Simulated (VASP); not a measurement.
# Te2W in VASP: a series of runs, part 2 of 2

VASP 6.6.1. The steps go on from the part before.

## Step 3: Single point, PBEsol

The input, INCAR:

```
SYSTEM = Te2W
PREC = Accurate
ENCUT = 400
EDIFF = 1E-6
ISMEAR = 0
SIGMA = 0.01
LREAL = .False.
LASPH = .True.
NELM = 120
ALGO = Normal
ISIF = 2
LWAVE = .False.
LCHARG = .False.
LDIPOL = .True.
IDIPOL = 3
DIPOL = 0.5 0.5 0.284
GGA = PS
NBANDS = 20
GGA_COMPAT = .False.
NELMDL = -8
```

The input, KPOINTS:

```
regular mesh
0
Gamma
  6 6 1
  0 0 0
```

The input, POSCAR:

```
Te2W
1.0
    3.5603747514      0.0000000000      0.0000000000
   -1.7801873757      3.0833749817      0.0000000000
    0.0000000000      0.0000000000     31.6987057624
W Te
1 2
Direct
    0.3333333333      0.6666666667      0.2839232639
    0.6666666667      0.3333333333      0.3404754325
    0.6666666667      0.3333333333      0.2273710952
```

Potentials or basis: VASP PAW PBE potentials, release 64 (W_sv, Te).

Started as:

```
$ cat potpaw_PBE.64/W_sv/POTCAR potpaw_PBE.64/Te/POTCAR > POTCAR
$ mpirun -np 1 vasp_std > vasp.out
```

OUTCAR:

```text
SYSTEM = Te2W
   PREC = Accurate
   ENCUT = 400
   EDIFF = 1E-6
   ISMEAR = 0
   LREAL = .False.
   LASPH = .True.
   NELM = 120
   ISIF = 2
   GGA = PS
   NELMDL = -8

 ion  position               nearest neighbor table
   1  0.333  0.667  0.284-   2 2.73   2 2.73   2 2.73   3 2.73   3 2.73   3 2.73
   2  0.667  0.333  0.340-   1 2.73   1 2.73   1 2.73   3 3.59
   3  0.667  0.333  0.227-   1 2.73   1 2.73   1 2.73   2 3.59

  LATTYP: Found a hexagonal cell.
 ALAT       =     3.5603747514
 C/A-ratio  =     8.9031936175

  Lattice vectors:

 A1 = (   3.5603747514,   0.0000000000,   0.0000000000)
 A2 = (  -1.7801873757,   3.0833749817,   0.0000000000)
 A3 = (   0.0000000000,   0.0000000000,  31.6987057624)

Analysis of symmetry for initial positions (statically):
=====================================================================
 Subroutine PRICEL returns:
 Original cell was already a primitive cell.

 Routine SETGRP: Setting up the symmetry group for a
[... 156 lines left out ...]

  energy without entropy =      -21.00757582  energy(sigma->0) =      -21.00757582

 E-fermi :  -2.0474     XC(G=0):  -2.6766

 val. band max:       -2.1010436445   @ k =   0.3333   0.3333   0.0000
 cond. band min:      -1.0941863113   @ k =   0.3333   0.3333   0.0000
 fundamental gap:      1.0068573331
 Fermi energy:        -2.0473894035

 k-point     1 :       0.0000    0.0000    0.0000
  band No.  band energies     occupation
      1     -75.9912      2.00000
      2     -40.1985      2.00000
      3     -40.1641      2.00000
      4     -40.1641      2.00000
      5     -15.1268      2.00000
      6     -13.8946      2.00000
[... 150 lines left out ...]
     19       2.8164      0.00000
     20       5.0431      0.00000

------------------------ aborting loop because EDIFF is reached ----------------------------------------

 vacuum level on the upper side and lower side of the slab       (xc-potential included)        -0.006        -0.006

  FORCE on cell =-STRESS in cart. coord.  units (eV):
  Direction    XX          YY          ZZ          XY          YZ          ZX
  --------------------------------------------------------------------------------------
  -------------------------------------------------------------------------------------
  Total       -1.4420675     -1.4420675     -0.2838646      0.0000000      0.0000000      0.0000000
  in kB       -6.6394575     -6.6394575     -1.3069479      0.0000000      0.0000000      0.0000000
  external PRESSURE =      -4.8619543 kB  Pullay stress =       0.0000000 kB

 VOLUME and BASIS-vectors are now :
 -----------------------------------------------------------------------------
  energy-cutoff  :      400.00
  volume of cell :      347.99
      direct lattice vectors                 reciprocal lattice vectors
     3.560374751  0.000000000  0.000000000     0.280869310  0.162159972  0.000000000
    -1.780187376  3.083374982  0.000000000     0.000000000  0.324319944  0.000000000
     0.000000000  0.000000000 31.698705762     0.000000000  0.000000000  0.031547029

 POSITION                                       TOTAL-FORCE (eV/Angst)
 -----------------------------------------------------------------------------------
     -0.00000      2.05558      9.00000        -0.000000     -0.000000      0.000000
      1.78019      1.02779     10.79263         0.000000      0.000000     -0.074085
      1.78019      1.02779      7.20737         0.000000      0.000000      0.074085
 -----------------------------------------------------------------------------------
    total drift:                                0.000000     -0.000000      0.000006

  FREE ENERGIE OF THE ION-ELECTRON SYSTEM (eV)
  ---------------------------------------------------
  free  energy   TOTEN  =       -21.0075758172 eV

  energy  without entropy=      -21.0075758172  energy(sigma->0) =      -21.00757582

 vacuum level on the upper side and lower side of the slab         2.706         2.706
```

OSZICAR:

```text
N       E                     dE             d eps       ncg     rms          rms(c)
DAV:   1     0.140401710396E+03    0.14040E+03   -0.11083E+04   352   0.769E+02
DAV:   2    -0.818351009110E+01   -0.14859E+03   -0.14208E+03   372   0.184E+02
DAV:   3    -0.214980903109E+02   -0.13315E+02   -0.13219E+02   420   0.516E+01
[... 17 lines left out ...]
DAV:  21    -0.210075554632E+02   -0.33742E-04   -0.10030E-06   292   0.330E-03    0.138E-03
DAV:  22    -0.210075686240E+02   -0.13161E-04   -0.22930E-07   256   0.132E-03    0.792E-04
DAV:  23    -0.210075729590E+02   -0.43350E-05   -0.62162E-08   228   0.841E-04    0.451E-04
DAV:  24    -0.210075752921E+02   -0.23331E-05   -0.33570E-08   220   0.459E-04    0.225E-04
DAV:  25    -0.210075758172E+02   -0.52516E-06   -0.43155E-09   200   0.235E-04
   1 F= -.21007576E+02 E0= -.21007576E+02  d E =-.985781E-16
```

stdout:

```text
POSCAR found type information on POSCAR W Te
 POSCAR found :  2 types and       3 ions
 scaLAPACK will be used
 -----------------------------------------------------------------------------
|                                                                             |
|                                                                             |
|     You enforced a specific xc type in the INCAR file but a different       |
|     I HOPE YOU KNOW WHAT YOU ARE DOING!                                     |
|                                                                             |
 -----------------------------------------------------------------------------

 LDA part: xc-table for (Slater+PW92), standard interpolation
 POSCAR, INCAR and KPOINTS ok, starting setup
 FFT: planning ... GRIDC
 FFT: planning ... GRID_SOFT
 FFT: planning ... GRID
 WAVECAR not read
 entering main loop
```

Wall time 61 s (1 thread of Intel Xeon (Emerald Rapids), shared host); peak memory 0.33 GiB.

What came out:

| Quantity | Value |
| --- | --- |
| Free energy | -21.0076 eV |
| Largest force | 0.074 eV/Å |
| Band gap on the k mesh | 1.01 eV |

Forces on the atoms (eV/Å):
```
W    0.000  0.000  0.000
Te   0.000  0.000 -0.074
Te   0.000  0.000  0.074
```

Caveat: the PAW data sets were made with another functional, which shifts forces and pressure a little; spin-orbit coupling is left out, which moves the levels of the heavy elements.

## Step 4: Single point, LDA

INCAR: that of step 3 with these lines changed.

```diff
@@ -12,3 +12,3 @@
 LWAVE = .False.
-LCHARG = .False.
+LCHARG = .True.
 LDIPOL = .True.
@@ -16,3 +16,5 @@
 DIPOL = 0.5 0.5 0.284
-GGA = PS
+LELF = .True.
+LVHAR = .True.
+LVACPOTAV = .True.
 NBANDS = 20
```

The input, KPOINTS:

```
Automatic mesh
0
Gamma
  12 12 1
  0 0 0
```

POSCAR is that of step 3.

Potentials or basis: VASP PAW LDA potentials, release 64 (W_sv, Te).

Started as:

```
$ cat potpaw_LDA.64/W_sv/POTCAR potpaw_LDA.64/Te/POTCAR > POTCAR
$ mpirun -np 1 vasp_std > vasp.out
```

It took 1.8 min on 1 thread of Intel Xeon 8481C, shared host; peak memory 0.3 GiB.

It converged, with:

```
Free energy            : -21.8185 eV
Largest force          : 0.322 eV/Å
Band gap on the k mesh : 1.01 eV
```

Forces in eV/Å, atoms in the order of the input:
```
W    0.000  0.000  0.000
Te   0.000  0.000 -0.322
Te   0.000  0.000  0.322
```

Levels at points of the mesh, in eV from the valence-band top:
| k point | band 9 | band 10 | band 11 | band 12 | band 13 | band 14 | band 15 | band 16 | band 17 | band 18 |
| --- | --- | --- | --- | --- | --- | --- | --- | --- | --- | --- |
| (0.00, 0.00, 0.00) | -1.87 | -1.84 | -0.94 | -0.94 | -0.43 | 3.07 | 3.07 | 3.37 | 3.37 | 4.11 |
| (0.50, 0.00, 0.00) | -3.54 | -2.47 | -1.68 | -0.90 | -0.54 | 1.68 | 2.01 | 2.94 | 3.46 | 4.01 |

Caveat: spin-orbit coupling is left out, which moves the levels of the heavy elements.

## Step 5: Overview

| level | potentials or basis | k mesh | cutoff (eV) | gap on the mesh (eV) | largest force (eV/Å) |
| --- | --- | --- | --- | --- | --- |
| r2SCAN | VASP PAW PBE potentials, release 64 (W_sv, Te) | 6 × 6 × 1 | 440 | 1.11 | 0.03 |
| PBEsol | VASP PAW PBE potentials, release 64 (W_sv, Te) | 6 × 6 × 1 | 400 | 1.01 | 0.07 |
| LDA | VASP PAW LDA potentials, release 64 (W_sv, Te) | 12 × 12 × 1 | 400 | 1.01 | 0.32 |

Alike in all rows: task single point; no spin polarisation; cell as given; smearing gaussian 0.01 eV.

Caveats: spin-orbit coupling is left out, which moves the levels of the heavy elements; the PAW data sets were made with another functional, which shifts forces and pressure a little (at least some runs).

Absolute energies hang on the potentials; compare differences alone.
